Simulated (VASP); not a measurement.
# Cr5Ru (F-43m) in VASP: further runs

The runs below take Cr5Ru through relaxation of cell and atoms, with PBE.

All numbers are computed with VASP 6.6.1; they aren't measurements. Logs are shortened: lines on timing, memory, paths and dates and some standing lists are left out, and cuts for length are marked.

## 1. The cell of the first run

It takes space group F-43m (No. 216, cubic). Conventional cell: a = 6.479 Å, b = 6.479 Å, c = 6.479 Å, α = 90.00°, β = 90.00°, γ = 90.00°. Within 3.0 Å of Cr (site symmetry 3m) lie 9 Cr at 2.29 to 2.69 Å and 3 Ru at 2.69 Å. Within 3.5 Å of Cr (site symmetry -43m) lie 12 Cr at 2.69 Å and 4 Ru at 2.81 Å. Ru (site symmetry -43m) has 16 Cr at 2.69 to 2.81 Å within 3.5 Å.

## 2. Relaxation of cell and atoms, PBE

The input, INCAR:

```
SYSTEM = Cr5Ru
PREC = Accurate
ENCUT = 600
EDIFF = 1E-7
ISMEAR = -1
SIGMA = 0.1
LREAL = .False.
LASPH = .True.
NELM = 80
ALGO = Normal
ISIF = 3
LWAVE = .False.
LCHARG = .False.
GGA = PE
IBRION = 2
NSW = 60
EDIFFG = -0.01
```

The input, KPOINTS:

```
Automatic mesh
0
Gamma
  5 5 5
  0 0 0
```

The input, POSCAR:

```
Cr5Ru
1.0
    0.0000000000      3.2395120000      3.2395120000
    3.2395120000      0.0000000000      3.2395120000
    3.2395120000      3.2395120000      0.0000000000
Cr Ru
5 1
Direct
    0.6250000000      0.6250000000      0.6250000000
    0.1250000000      0.6250000000      0.6250000000
    0.6250000000      0.6250000000      0.1250000000
    0.6250000000      0.1250000000      0.6250000000
    0.2500000000      0.2500000000      0.2500000000
    0.0000000000      0.0000000000      0.0000000000
```

Potentials or basis: VASP PAW PBE potentials, release 64 (Cr_pv, Ru_pv).

Started as:

```
$ cat potpaw_PBE.64/Cr_pv/POTCAR potpaw_PBE.64/Ru_pv/POTCAR > POTCAR
$ mpirun -np 1 vasp_std > vasp.out
```

OUTCAR:

```text
SYSTEM = Cr5Ru
   PREC = Accurate
   ENCUT = 600
   EDIFF = 1E-7
   ISMEAR = -1
   LREAL = .False.
   LASPH = .True.
   NELM = 80
   ISIF = 3
   GGA = PE
   IBRION = 2
   NSW = 60
   EDIFFG = -0.01

 ion  position               nearest neighbor table
   1  0.625  0.625  0.625-   2 2.29   3 2.29   4 2.29   3 2.29   4 2.29   2 2.29   5 2.69   6 2.69
                             5 2.69   6 2.69   5 2.69   6 2.69
   2  0.125  0.625  0.625-   1 2.29   3 2.29   4 2.29   1 2.29   3 2.29   4 2.29   6 2.69   5 2.69
                             6 2.69   5 2.69   6 2.69   5 2.69
   3  0.625  0.625  0.125-   1 2.29   1 2.29   2 2.29   4 2.29   4 2.29   2 2.29   5 2.69   5 2.69
                             6 2.69   6 2.69   5 2.69   6 2.69
   4  0.625  0.125  0.625-   1 2.29   3 2.29   1 2.29   2 2.29   3 2.29   2 2.29   6 2.69   5 2.69
                             5 2.69   6 2.69   5 2.69   6 2.69
   5  0.250  0.250  0.250-   1 2.69   1 2.69   4 2.69   1 2.69   2 2.69   4 2.69   2 2.69   2 2.69
                             3 2.69   3 2.69   3 2.69   4 2.69   6 2.81   6 2.81   6 2.81   6 2.81
   6  0.000  0.000  0.000-   1 2.69   1 2.69   4 2.69   3 2.69   2 2.69   3 2.69   1 2.69   2 2.69
                             4 2.69   2 2.69   3 2.69   4 2.69   5 2.81   5 2.81   5 2.81   5 2.81

  LATTYP: Found a face centered cubic cell.
 ALAT       =     6.4790240000

  Lattice vectors:

 A1 = (   0.0000000000,   3.2395120000,   3.2395120000)
 A2 = (   3.2395120000,   0.0000000000,   3.2395120000)
 A3 = (   3.2395120000,   3.2395120000,   0.0000000000)

Analysis of symmetry for initial positions (statically):
=====================================================================
 Subroutine PRICEL returns:
 Original cell was already a primitive cell.

 Routine SETGRP: Setting up the symmetry group for a
 face centered cubic supercell.

 Subroutine GETGRP returns: Found 24 space group operations
 (whereof 24 operations were pure point group operations)
 out of a pool of 48 trial point group operations.

The static configuration has the point symmetry T_d .

Analysis of symmetry for dynamics (positions and initial velocities):
=====================================================================
 Subroutine PRICEL returns:
 Original cell was already a primitive cell.

 Routine SETGRP: Setting up the symmetry group for a
 face centered cubic supercell.

 Subroutine GETGRP returns: Found 24 space group operations
 (whereof 24 operations were pure point group operations)
 out of a pool of 48 trial point group operations.

The dynamic configuration has the point symmetry T_d .

 Subroutine INISYM returns: Found 24 space group operations
 (whereof 24 operations are pure point group operations),
 and found     1 'primitive' translations

----------------------------------------------------------------------------------------

                                     Primitive cell

  volume of cell :      67.9937

  direct lattice vectors                    reciprocal lattice vectors
     0.000000000  3.239512000  3.239512000    -0.154344235  0.154344235  0.154344235
     3.239512000  0.000000000  3.239512000     0.154344235 -0.154344235  0.154344235
     3.239512000  3.239512000  0.000000000     0.154344235  0.154344235 -0.154344235

  length of vectors
     4.581361806  4.581361806  4.581361806     0.267332056  0.267332056  0.267332056

  position of ions in fractional coordinates (direct lattice)
     0.625000000  0.625000000  0.625000000
     0.125000000  0.625000000  0.625000000
     0.625000000  0.625000000  0.125000000
     0.625000000  0.125000000  0.625000000
     0.250000000  0.250000000  0.250000000
     0.000000000  0.000000000  0.000000000

  ion indices of the primitive-cell ions
   primitive index   ion index
                 1           1
                 2           2
                 3           3
                 4           4
                 5           5
                 6           6

----------------------------------------------------------------------------------------

 KPOINTS: Automatic mesh

Automatic generation of k-mesh.
 Grid dimensions read from file:
 generate k-points for:    5    5    5

 Generating k-lattice:

  Cartesian coordinates                     Fractional coordinates (reciprocal lattice)
    -0.030868847  0.030868847  0.030868847     0.200000000  0.000000000  0.000000000
     0.030868847 -0.030868847  0.030868847     0.000000000  0.200000000  0.000000000
     0.030868847  0.030868847 -0.030868847     0.000000000  0.000000000  0.200000000

  Length of vectors
     0.053466411  0.053466411  0.053466411

  Shift w.r.t. Gamma in fractional coordinates (k-lattice)
     0.000000000  0.000000000  0.000000000

 Subroutine IBZKPT returns following result:
 ===========================================

 Found     10 irreducible k-points:

 Following reciprocal coordinates:
            Coordinates               Weight
  0.000000  0.000000  0.000000      1.000000
  0.200000  0.000000  0.000000      8.000000
  0.400000  0.000000  0.000000      8.000000
  0.200000  0.200000  0.000000      6.000000
  0.400000  0.200000  0.000000     24.000000
 -0.400000  0.200000  0.000000     24.000000
 -0.200000  0.200000  0.000000     12.000000
  0.400000  0.400000  0.000000      6.000000
 -0.400000  0.400000  0.000000     12.000000
 -0.400000  0.400000  0.200000     24.000000
   k-points           NKPTS =     10   k-points in BZ     NKDIM =     10   number of bands    NBANDS=     44
   number of dos      NEDOS =    301   number of ions     NIONS =      6
   total plane-waves  NPLWV =  64000
   dimension x,y,z NGX =    40 NGY =   40 NGZ =   40
   dimension x,y,z NGXF=    80 NGYF=   80 NGZF=   80
   ions per type =               5   1
   NGX,Y,Z   is equivalent  to a cutoff of  14.51, 14.51, 14.51 a.u.
   NGXF,Y,Z  is equivalent  to a cutoff of  29.03, 29.03, 29.03 a.u.
 SYSTEM =  Cr5Ru
   PREC   = accura    normal or accurate (medium, high low for compatibility)
   ISTART =      0    job   : 0-new  1-cont  2-samecut
   ICHARG =      2    charge: 1-file 2-atom 10-const
   ISPIN  =      1    spin polarized calculation?
   LNONCOLLINEAR =      F non collinear calculations
   LSORBIT =      F    spin-orbit coupling
   LASPH  =      T    aspherical Exc in radial PAW
   ENCUT  =  600.0 eV  44.10 Ry    6.64 a.u.   9.15  9.15  9.15*2*pi/ulx,y,z
   NELM   =     80;   NELMIN=  2; NELMDL= -5     # of ELM steps
   EDIFF  = 0.1E-06   stopping-criterion for ELM
   LREAL  =      F    real-space projection
   EDIFFG = -.1E-01   stopping-criterion for IOM
   NSW    =     60    number of steps for IOM
   IBRION =      2    ionic relax: 0-MD 1-quasi-New 2-CG
   NFREE  =      1    steps in history (QN), initial steepest desc. (CG)
   ISIF   =      3    stress and relaxation
   ISYM   =      2    0-nonsym 1-usesym 2-fastsym
   POTIM  = 0.5000    time-step for ionic-motion
   TEBEG  =    0.0;   TEEND  =   0.0 temperature during run
   PSTRESS=    0.0 pullay stress
   NELECT =      74.0000    total number of electrons
   NUPDOWN=      -1.0000    fix difference up-down
   EMIN   =  10.00;   EMAX   =-10.00  energy-range for DOS
   EFERMI =   0.00;   METHOD = LEGACY
   ISMEAR =    -1;   SIGMA  =   0.10  broadening in eV -4-tet -1-fermi 0-gaus
   EFERMI_NEDOS =   21; number of points for ismear=-14 and -15
   IALGO  =     38    algorithm
   IMIX   =      4    mixing-type and parameters
     AMIX     =   0.40;   BMIX     =  1.00
     AMIX_MAG =   1.60;   BMIX_MAG =  1.00
  volume/ion in A,a.u.               =      11.33        76.47
  Fermi-wavevector in a.u.,A,eV,Ry     =   1.683950  3.182204 38.581864  2.835687
  Thomas-Fermi vector in A             =   2.767059
   LORBIT       =      0    0 simple, 1 ext, 2 COOP (PROOUT), +10 PAW based schemes
   GGA     = PE    functional components
   LHFCALC =     F    Hartree Fock is set to
   AEXX    =    0.0000 exact exchange contribution
   IVDW    =     0    specifies the selected vdW correction
   LEPSILON=     F    determine dielectric tensor
   LRPA    =     F    only Hartree local field effects (RPA)
 conjugate gradient relaxation of ions
 non-spin polarized calculation
  energy-cutoff  :      600.00
  volume of cell :       67.99
 maximum number of plane-waves:      2288
 NGX is ok and might be reduce to    40
   NGX = 19   NGY = 19   NGZ = 19

--------------------------------------- Ionic step        1  -------------------------------------------

 number of electron      74.0000005 magnetization

 Free energy of the ion-electron system (eV)
  ---------------------------------------------------
  ext. energy  EPLUGINS =         0.00000000
  ---------------------------------------------------
  free energy    TOTEN  =       -55.56341200 eV

  energy without entropy =      -55.28258679  energy(sigma->0) =      -55.42299939

------------------------ aborting loop because EDIFF is reached ----------------------------------------

  FORCE on cell =-STRESS in cart. coord.  units (eV):
  Direction    XX          YY          ZZ          XY          YZ          ZX
  --------------------------------------------------------------------------------------
  -------------------------------------------------------------------------------------
  Total        9.3385928      9.3385928      9.3385928      0.0000000      0.0000000      0.0000000
  in kB      220.0509492    220.0509492    220.0509492      0.0000000      0.0000000      0.0000000
  external PRESSURE =     220.0509492 kB  Pullay stress =       0.0000000 kB
[... 25 lines left out ...]
  energy  without entropy=      -55.2825867905  energy(sigma->0) =      -55.42299939

--------------------------------------- Ionic step        2  -------------------------------------------

 number of electron      73.9999997 magnetization

 E-fermi :   8.7887     XC(G=0): -12.7593

 val. band max:        8.7831492467   @ k =  -0.4000   0.2000   0.0000
 cond. band min:       8.8125034879   @ k =   0.4000   0.0000   0.0000
 fundamental gap:      0.0293542412
 Fermi energy:         8.7887241616

 k-point     1 :       0.0000    0.0000    0.0000
  band No.  band energies     occupation
      1     -34.7893      2.00000
      2     -34.4327      2.00000
      3     -34.4327      2.00000
      4     -34.4327      2.00000
      5     -34.2884      2.00000
      6     -34.2884      2.00000
[... 736 lines left out ...]
  energy  without entropy=      -55.6239400486  energy(sigma->0) =      -55.77042574

--------------------------------------- Ionic step        9  -------------------------------------------

 number of electron      73.9999996 magnetization

 Free energy of the ion-electron system (eV)
  ---------------------------------------------------
  ext. energy  EPLUGINS =         0.00000000
  ---------------------------------------------------
  free energy    TOTEN  =       -55.91700478 eV

  energy without entropy =      -55.62428263  energy(sigma->0) =      -55.77064370

 E-fermi :  10.7107     XC(G=0): -13.5703

 val. band max:       10.6889915385   @ k =   0.4000   0.0000   0.0000
 cond. band min:      10.7220545741   @ k =   0.2000   0.0000   0.0000
 fundamental gap:      0.0330630356
 Fermi energy:        10.7107391724

 k-point     1 :       0.0000    0.0000    0.0000
  band No.  band energies     occupation
      1     -33.2003      2.00000
      2     -32.6168      2.00000
      3     -32.6168      2.00000
      4     -32.6168      2.00000
      5     -32.3692      2.00000
      6     -32.3692      2.00000
[... 492 lines left out ...]
  FREE ENERGIE OF THE ION-ELECTRON SYSTEM (eV)
  ---------------------------------------------------
  free  energy   TOTEN  =       -55.9170047752 eV

  energy  without entropy=      -55.6242826302  energy(sigma->0) =      -55.77064370

 reached required accuracy - stopping structural energy minimisation
```

Wall time 7.1 min (1 thread of Intel Xeon Platinum 8259CL at 2.50GHz (Skylake/Cascade Lake), shared host); peak memory 0.26 GiB.

Results:

* Free energy: -55.9170 eV
* Relaxed volume: 12.21 Å³/atom
* Relaxed cell: a = 4.697 Å, b = 4.697 Å, c = 4.697 Å, α = 60.00°, β = 60.00°, γ = 60.00°
* Space group after relaxing (to 0.1 Å): F-43m (No. 216)
* Energy gained by relaxing: 58.9 meV/atom
* Ionic steps: 9
* Pressure after relaxing: 0.0 GPa
* Band gap on the k mesh: zero (bands 37 and 38 overlap by 0.14 eV)

The path:
| step | energy change (eV) | largest force (eV/Å) | pressure (GPa) | volume (Å³) |
| --- | --- | --- | --- | --- |
| 1 | 0.0000 | 0.6144 | 22.01 | 67.99 |
| 2 | 0.6892 | 0.3517 | -25.77 | 84.49 |
| 3 | -0.3528 | 0.0297 | -0.92 | 73.55 |
| 4 | -0.3535 | 0.0455 | -0.15 | 73.32 |
| 5 | -0.3534 | 0.0532 | 0.23 | 73.21 |
| 6 | -0.3535 | 0.0214 | 0.33 | 73.18 |
| 7 | -0.3535 | 0.0075 | 0.28 | 73.20 |
| 8 | -0.3535 | 0.0038 | -0.32 | 73.37 |
| 9 | -0.3536 | 0.0020 | 0.00 | 73.28 |

Final structure:
```yaml
crystal:
  lattice:
    - [0.00000, 3.32141, 3.32141]
    - [3.32141, 0.00000, 3.32141]
    - [3.32141, 3.32141, 0.00000]
  atoms:
    - { symbol: Cr, position: [0.62389, 0.62389, 0.62389] }
    - { symbol: Cr, position: [0.12834, 0.62389, 0.62389] }
    - { symbol: Cr, position: [0.62389, 0.62389, 0.12834] }
    - { symbol: Cr, position: [0.62389, 0.12834, 0.62389] }
    - { symbol: Cr, position: [0.25000, 0.25000, 0.25000] }
    - { symbol: Ru, position: [0.00000, 0.00000, 0.00000] }
```

Levels at points of the mesh, in eV from the Fermi level:
| k point | band 33 | band 34 | band 35 | band 36 | band 37 | band 38 | band 39 | band 40 | band 41 | band 42 |
| --- | --- | --- | --- | --- | --- | --- | --- | --- | --- | --- |
| (0.00, 0.00, 0.00) | -1.42 | -0.26 | -0.26 | -0.26 | 0.10 | 0.10 | 1.27 | 1.27 | 1.27 | 1.96 |

Caveat: the run has no spin polarisation. Spin polarisation is off, so any magnetic state and its effect on volume and gap are missing.

## 3. Relaxation of cell and atoms, PBE

The input, INCAR:

```
ALGO = Normal ; EDIFF = 1E-6
EDIFFG = -0.01 ; ENCUT = 600
GGA = PE ; IBRION = 2
ISIF = 3 ; ISMEAR = -1
LASPH = True ; LCHARG = False
LREAL = False ; LWAVE = False
NELM = 80 ; NSW = 60
PREC = Accurate ; SIGMA = 0.1
```

The input, KPOINTS:

```
k-points
0
Gamma
  5 5 5
```

POSCAR is that of step 2.

Potentials or basis: VASP PAW PBE potentials, release 64 (Cr_pv, Ru_pv).

Started as:

```
$ cat potpaw_PBE.64/Cr_pv/POTCAR potpaw_PBE.64/Ru_pv/POTCAR > POTCAR
$ mpirun -np 1 vasp_std > vasp.out
```

OUTCAR:

```text
EDIFF = 1E-6
   EDIFFG = -0.01
   ENCUT = 600
   GGA = PE
   IBRION = 2
   ISIF = 3
   ISMEAR = -1
   LASPH = True
   LREAL = False
   NELM = 80
   NSW = 60
   PREC = Accurate

 ion  position               nearest neighbor table
   1  0.625  0.625  0.625-   2 2.29   3 2.29   4 2.29   3 2.29   4 2.29   2 2.29   5 2.69   6 2.69
                             5 2.69   6 2.69   5 2.69   6 2.69
   2  0.125  0.625  0.625-   1 2.29   3 2.29   4 2.29   1 2.29   3 2.29   4 2.29   6 2.69   5 2.69
                             6 2.69   5 2.69   6 2.69   5 2.69
   3  0.625  0.625  0.125-   1 2.29   1 2.29   2 2.29   4 2.29   4 2.29   2 2.29   5 2.69   5 2.69
                             6 2.69   6 2.69   5 2.69   6 2.69
   4  0.625  0.125  0.625-   1 2.29   3 2.29   1 2.29   2 2.29   3 2.29   2 2.29   6 2.69   5 2.69
                             5 2.69   6 2.69   5 2.69   6 2.69
   5  0.250  0.250  0.250-   1 2.69   1 2.69   4 2.69   1 2.69   2 2.69   4 2.69   2 2.69   2 2.69
                             3 2.69   3 2.69   3 2.69   4 2.69   6 2.81   6 2.81   6 2.81   6 2.81
   6  0.000  0.000  0.000-   1 2.69   1 2.69   4 2.69   3 2.69   2 2.69   3 2.69   1 2.69   2 2.69
                             4 2.69   2 2.69   3 2.69   4 2.69   5 2.81   5 2.81   5 2.81   5 2.81

[... 231 lines left out ...]
      4     -34.4316      2.00000
      5     -34.2872      2.00000
      6     -34.2872      2.00000
[... 738 lines left out ...]
--------------------------------------- Ionic step        9  -------------------------------------------

 number of electron      73.9999996 magnetization

 Free energy of the ion-electron system (eV)
  ---------------------------------------------------
  ext. energy  EPLUGINS =         0.00000000
  ---------------------------------------------------
  free energy    TOTEN  =       -55.91700444 eV

  energy without entropy =      -55.62436080  energy(sigma->0) =      -55.77068262

 E-fermi :  10.7116     XC(G=0): -13.5706

 val. band max:       10.6898263045   @ k =   0.4000   0.0000   0.0000
 cond. band min:      10.7230405940   @ k =   0.2000   0.0000   0.0000
 fundamental gap:      0.0332142895
 Fermi energy:        10.7116483840

 k-point     1 :       0.0000    0.0000    0.0000
  band No.  band energies     occupation
      1     -33.1996      2.00000
      2     -32.6160      2.00000
      3     -32.6160      2.00000
      4     -32.6160      2.00000
      5     -32.3683      2.00000
      6     -32.3683      2.00000
[... 492 lines left out ...]
  FREE ENERGIE OF THE ION-ELECTRON SYSTEM (eV)
  ---------------------------------------------------
  free  energy   TOTEN  =       -55.9170044449 eV

  energy  without entropy=      -55.6243608001  energy(sigma->0) =      -55.77068262

 reached required accuracy - stopping structural energy minimisation
```

CONTCAR:

```text
Cr5Ru
   1.00000000000000
     0.0000000000000000    3.3213324055999776    3.3213324055999776
     3.3213324055999776   -0.0000000000000000    3.3213324055999776
     3.3213324055999776    3.3213324055999776   -0.0000000000000000
  Cr              Ru
     5     1
Direct
     0.6238768296663689    0.6238768296663689    0.6238768296663689
     0.1283695110008928    0.6238768296663689    0.6238768296663689
     0.6238768296663689    0.6238768296663689    0.1283695110008928
     0.6238768296663689    0.1283695110008928    0.6238768296663689
     0.2500000000000000    0.2500000000000000    0.2500000000000000
     0.0000000000000000    0.0000000000000000    0.0000000000000000

  0.00000000E+00  0.00000000E+00  0.00000000E+00
  0.00000000E+00  0.00000000E+00  0.00000000E+00
  0.00000000E+00  0.00000000E+00  0.00000000E+00
  0.00000000E+00  0.00000000E+00  0.00000000E+00
  0.00000000E+00  0.00000000E+00  0.00000000E+00
  0.00000000E+00  0.00000000E+00  0.00000000E+00
```

Wall time 5.8 min (1 thread of Intel Xeon Platinum 8259CL at 2.50GHz (Skylake/Cascade Lake), shared host); peak memory 0.26 GiB.

Results:

* Free energy: -55.9170 eV
* Relaxed volume: 12.21 Å³/atom
* Relaxed cell: a = 4.697 Å, b = 4.697 Å, c = 4.697 Å, α = 60.00°, β = 60.00°, γ = 60.00°
* Space group after relaxing (to 0.1 Å): F-43m (No. 216)
* Energy gained by relaxing: 58.9 meV/atom
* Ionic steps: 9
* Pressure after relaxing: 0.0 GPa
* Band gap on the k mesh: zero (bands 37 and 38 overlap by 0.14 eV)

Step by step:
```csv
step,energy change (eV),largest force (eV/Å),pressure (GPa),volume (Å³)
1,0.0000,0.6144,22.00,67.99
2,0.6880,0.3522,-25.76,84.48
3,-0.3528,0.0293,-0.90,73.55
4,-0.3535,0.0451,-0.17,73.33
5,-0.3534,0.0532,0.16,73.22
6,-0.3535,0.0256,0.36,73.18
7,-0.3535,0.0058,0.29,73.20
8,-0.3535,0.0158,-0.30,73.37
9,-0.3536,0.0031,0.01,73.28
```

Final structure:
```yaml
crystal:
  lattice:
    - [0.00000, 3.32133, 3.32133]
    - [3.32133, 0.00000, 3.32133]
    - [3.32133, 3.32133, 0.00000]
  atoms:
    - { symbol: Cr, position: [0.62388, 0.62388, 0.62388] }
    - { symbol: Cr, position: [0.12837, 0.62388, 0.62388] }
    - { symbol: Cr, position: [0.62388, 0.62388, 0.12837] }
    - { symbol: Cr, position: [0.62388, 0.12837, 0.62388] }
    - { symbol: Cr, position: [0.25000, 0.25000, 0.25000] }
    - { symbol: Ru, position: [0.00000, 0.00000, 0.00000] }
```

Caveat: the run has no spin polarisation. Spin polarisation is off, so any magnetic state and its effect on volume and gap are missing.
